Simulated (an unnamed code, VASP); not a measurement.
# CuO in VASP and in the unnamed code

```
CELL_PARAMETERS angstrom
2.34635 -1.71415 0.00000
2.34635 1.71415 0.00000
-0.85192 0.00000 5.06587
ATOMIC_POSITIONS crystal
Cu 0.99455 0.49530 0.00515
Cu 0.49530 0.99455 0.50515
O 0.55989 0.42945 0.25505
O 0.42945 0.55989 0.75505
```

Alike in both runs: functional PBE; k mesh 17 × 17 × 9; occupations fermi-dirac, width 0.05 eV; collinear spin.

The unnamed code relaxed the structure, and its values are those at the end. VASP's run is a single point on that final structure, the one shown.

```csv
,VASP,unnamed code
version,VASP 6.6.1,unnamed code
potentials or method,"VASP PAW PBE potentials, release 64 (Cu, O)","plane-wave PAW, scalar-relativistic"
plane-wave cutoff (eV),520,420
valence electrons in the cell,34,50
```

```tsv
	VASP	unnamed code	unnamed code less VASP
pressure (GPa)	7.0	6.3	-0.70
rms of the force components (eV/Å)	0.023	0.004	-0.0191
net moment per atom (μB)	0.00	0.00	0.000
```

VASP's potentials hold 34 valence electrons a cell and the unnamed code's 50, so a difference there can come from the potentials and not from the codes. The unnamed code's warnings: seeded moment not kept, stress scf threshold loose.

Run times:

|  | VASP | unnamed code |
| --- | --- | --- |
| wall time | not given | 8.0 min |
| run on | 8 cores (one MPI rank each) | 1 thread |
| processor | Intel Xeon Platinum 8559C (Emerald Rapids) | Intel Xeon Platinum 8488C (Sapphire Rapids) |
| launch command | `mpirun -np 8 vasp_std > vasp.out` | `dft run input.yaml --threads 1 --pin off --max-ram 3072MiB --backend cpu --events-out ev --progress --plain --runs-dir out` |

Each run was timed once on a host shared with other jobs, which can slow it. The unnamed code's time covers its whole relaxation, of 4 steps. The unnamed code was a development build. These times show the scale of the cost.
